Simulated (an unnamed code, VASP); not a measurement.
**CdTe: VASP beside the unnamed code**

Contents of POSCAR:

```
CdTe
1.0
    3.0652910000     -3.0946090000      0.0000000000
    3.0652910000      3.0946090000      0.0000000000
    0.0000000000      0.0000000000      6.0906520000
Te Cd
2 2
Direct
    0.2338630000      0.7661370000      0.2500000000
    0.7661370000      0.2338630000      0.7500000000
    0.7229700000      0.2770300000      0.2500000000
    0.2770300000      0.7229700000      0.7500000000
```

The input INCAR.step1:

```
  PREC = Accurate
  ENCUT = 520
  EDIFF = 1E-5
  ISMEAR = -1
  SIGMA = 0.05
  LREAL = F
  LASPH = T
  NELM = 100
  ALGO = Normal
  ISIF = 2
  LWAVE = T
  LCHARG = F
  GGA = PE
  NBANDS = 26
```

INCAR.step2

```
  PREC = Accurate
  ENCUT = 520
  EDIFF = 1E-7
  ISMEAR = -1
  SIGMA = 0.05
  LREAL = F
  LASPH = T
  NELM = 100
  ALGO = Normal
  ISIF = 2
  LWAVE = F
  LCHARG = F
  GGA = PE
  LHFCALC = T
  AEXX = 0.25
  HFSCREEN = 0.1
  PRECFOCK = Normal
  ISTART = 1
  NBANDS = 26
```

KPOINTS

```
Automatic mesh
0
Gamma
  3 3 3
```

input.yaml

```yaml
crystal:
  lattice:
    - [3.065291, -3.094609, 0.0]
    - [3.065291, 3.094609, 0.0]
    - [0.0, 0.0, 6.090652]
  atoms:
    - { symbol: Te, position: [0.233863, 0.766137, 0.25] }
    - { symbol: Te, position: [0.766137, 0.233863, 0.75] }
    - { symbol: Cd, position: [0.72297, 0.27703, 0.25] }
    - { symbol: Cd, position: [0.27703, 0.72297, 0.75] }
hamiltonian:
  xc: { exchange: pbe, correlation: pbe, exx: { coeff: 0.25, omega: 0.1 } }
  pseudopotentials: { kind: paw }
kpoints:
  mp_grid: { grid: [3, 3, 3] }
scf:
  occupations: { method: fermi_dirac, width: 0.05 }
output:
  forces: true
  stress: true
  eigenvalues: true
```

Alike in both runs: task single point; functional PBE-based screened hybrid with a share of 0.25 of exact exchange and HFSCREEN = 0.1; k mesh 3 × 3 × 3; occupations fermi-dirac, width 0.05 eV; no spin polarisation.

```csv
,VASP,unnamed code
version,VASP 6.6.1,unnamed code
potentials or method,"VASP PAW PBE potentials, release 64 (Te, Cd)",unnamed-code PAW
plane-wave cutoff (eV),520,420
valence electrons in the cell,36,72
```

The unnamed code gave:

- gap on the k mesh at the Fermi level (eV): none
- pressure (GPa): -1.1
- traceless stress, the component that is largest in VASP (GPa): -1.59
- rms of the force components (eV/Å): 0.040

Problem. Estimate VASP's values.

Solution. gap on the k mesh at the Fermi level (eV): none; pressure (GPa): -1.2; traceless stress, the component that is largest in VASP (GPa): -1.57; rms of the force components (eV/Å): 0.038.

VASP's potentials were made for PBE, not for PBE-based screened hybrid. Atom by atom the forces differ by 0.002 eV/Å (rms over components). A gap of «none» marks a metal or a gap that the smearing closes. VASP's potentials hold 36 valence electrons a cell and the unnamed code's 72, so a difference there can come from the potentials and not from the codes.

The k mesh is coarse, so the values compare programs but aren't converged. Neither program's run includes spin-orbit coupling.

Run times:

|  | VASP | unnamed code |
| --- | --- | --- |
| wall time | not given | 18 s |
| run on | 1 core | 2 threads |
| processor | AMD EPYC 7R43 (Zen 3) | Intel Xeon 6975P-C (Granite Rapids) |
| launch command | `mpirun -np 1 vasp_std > vasp.out` | `dft run input.yaml --threads 2 --pin off --max-ram 5632MiB --backend cpu --events-out ev --progress --plain --runs-dir out` |

Each time is that of a single run on a shared host, so it is rough. A time includes anything else that the run computed. The unnamed code was a development build. These times show the scale of the cost.
